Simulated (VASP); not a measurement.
A run of VASP 6.6.1 is set up as follows.

File INCAR:

```
SYSTEM = CeO2
ALGO = Normal ; EDIFF = 1E-6
ENCUT = 600 ; GGA = PE
GGA_COMPAT = .FALSE. ; ISIF = 2
ISMEAR = 0 ; LASPH = .TRUE.
LCHARG = .FALSE. ; LMAXMIX = 6
LREAL = .FALSE. ; LWAVE = .FALSE.
NBANDS = 19 ; NELM = 200
PREC = Accurate ; SIGMA = 0.05
```

File KPOINTS:

```
k-points
0
G
  12 12 12
  0 0 0
```

POSCAR

```
CeO2
1.0
    0.0000000000      2.7321272385      2.7321272385
    2.7321272385      0.0000000000      2.7321272385
    2.7321272385      2.7321272385      0.0000000000
Ce O
1 2
Direct
    0.0000000000      0.0000000000      0.0000000000
    0.2500000000      0.2500000000      0.2500000000
    0.7500000000      0.7500000000      0.7500000000
```

Potentials or basis: VASP PAW PBE potentials, release 64 (Ce, O).

Command:

```sh
$ cat potpaw_PBE.64/Ce/POTCAR potpaw_PBE.64/O/POTCAR > POTCAR
$ mpirun -np 1 vasp_std > vasp.out
```

Task: Estimate the pressure.

Result: -0.1 GPa.

Task: Predict the band gap on the k mesh.

Result: 1.87 eV (least direct gap 1.97 eV).

Caveat: spin-orbit coupling is left out, which moves the levels of the heavy elements. Spin polarisation is off, so any magnetic state and its effect on volume and gap are missing.

Timing: the PBE single point behind this (3 atoms in its input) took 2 min on one MPI rank of Intel Xeon 8481C. The host was shared with other jobs, which can slow a run.
